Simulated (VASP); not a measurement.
Here is a VASP 6.6.1 calculation.

File INCAR:

```
ALGO = Normal
DIPOL = 0.5 0.5 0.352
EDIFF = 1E-7
ENCUT = 520
GGA = PE
IDIPOL = 3
ISIF = 2
ISMEAR = 0
LASPH = True
LCHARG = False
LDIPOL = True
LREAL = False
LWAVE = False
NBANDS = 46
NELM = 100
PREC = Accurate
SIGMA = 0.1
```

KPOINTS

```
k-points
0
Gamma
  9 6 1
```

Contents of POSCAR:

```
Ti6H
1.0
    2.8321726458      0.0000000000      0.0000000000
    0.0000000000      4.5795363026      0.0000000000
    0.0000000000      0.0000000000     23.5510893874
Ti H
6 1
Direct
    0.5000000000      0.0000000000      0.1698435233
    0.0000000000      0.5000000000      0.2259767339
    0.5000000000      0.0000000000      0.2821099444
    0.5000000000      0.5000000000      0.3394934593
    0.0000000000      0.0000000000      0.3940191404
    0.5000000000      0.5000000000      0.4480085492
    0.7500000000      0.7500000000      0.6038399818
```

Potentials or basis: VASP PAW PBE potentials, release 64 (Ti_sv, H).

Run with:

```sh
$ cat potpaw_PBE.64/Ti_sv/POTCAR potpaw_PBE.64/H/POTCAR > POTCAR
$ mpirun -np 1 vasp_std > vasp.out
```

Question: Predict the largest force.

Answer: 0.483 eV/Å.

Question: What does it give for the band gap on the k mesh?

Answer: Zero (an odd number of electrons rules out a gap without spin polarisation).

Forces in eV/Å, atoms in the order of the input:
```
Ti   0.000  0.001  0.371
Ti   0.000  0.005  0.018
Ti   0.001 -0.004 -0.359
Ti  -0.003 -0.012 -0.069
Ti  -0.002 -0.002 -0.105
Ti   0.002  0.095  0.474
H    0.002 -0.083 -0.330
```

Time and hardware: the PBE single point behind this (7 atoms in its input) needed 11 min (wall time) on one MPI rank of Intel Xeon 6975P-C (Granite Rapids). The host was shared with other jobs.
